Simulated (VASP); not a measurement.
Crystal: P.

```
P
1.0
     1.80880    1.04431    2.33576
    -1.80880    1.04431    2.33576
     0.00000   -2.08862    2.33576
P
1
Direct
  0.00000 0.00000 0.00000
```

| Item | Value |
| --- | --- |
| Program | VASP 6.6.1 |
| Task | relaxation of cell and atoms |
| Functional | PBEsol |
| Potentials or basis | VASP PAW PBE potentials, release 64 (P) |
| Cutoff | 500 eV |
| k mesh | 6 × 6 × 6 |
| Occupations | gaussian, width 0.1 eV |
| Spin | no spin polarisation |

At the start: pressure -18.6 GPa; volume 26.47 Å³/atom.

Question: How do energy, volume and symmetry change on relaxing?

Answer: Over 15 steps the energy falls by 1821.4 meV/atom and the volume is 14.21 Å³/atom (-46.3 %); space group R-3m (No. 166, to 0.1 Å) before, Pm-3m (No. 221, to 0.1 Å).

Step by step:
```csv
step,energy change (eV),largest force (eV/Å),pressure (GPa),volume (Å³)
1,0.0000,0.0000,-18.58,26.47
2,-1.2631,0.0000,-10.03,16.30
3,-1.4204,0.0000,1.31,14.09
4,-1.4249,0.0000,5.90,13.63
5,-1.4247,0.0000,3.72,13.83
6,-1.6383,0.0000,6.91,13.60
7,-1.3355,0.0000,29.49,11.74
8,-1.7184,0.0000,16.60,12.78
9,-1.7793,0.0000,9.53,13.34
10,-1.7799,0.0000,13.08,13.13
11,-1.7346,0.0000,-10.79,15.74
12,-1.8168,0.0000,0.65,14.13
13,-1.8170,0.0000,1.42,14.06
14,-1.8211,0.0000,0.53,14.16
15,-1.8214,0.0000,0.10,14.21
```

Final structure:
```yaml
crystal:
  lattice:
    - [1.71104, 0.98787, 1.40078]
    - [-1.71104, 0.98787, 1.40078]
    - [0.00000, -1.97574, 1.40078]
  atoms:
    - { symbol: P, position: [0.00000, 0.00000, 0.00000] }
```

Caveat: the k points lie up to 0.43 Å⁻¹ apart in the final cell, too coarse for converged energies and pressures of a metal; the volume moved by over 15 % at a fixed basis, so the end points are rough; the PAW data sets were made with another functional, which shifts forces and pressure a little.

The PBEsol cell relaxation behind this took 50 s of wall time on one MPI rank of AMD EPYC 7R43 (Zen 3). Launch command: `mpirun -np 1 vasp_std > vasp.out`. The host was shared with other jobs, which can slow a run.
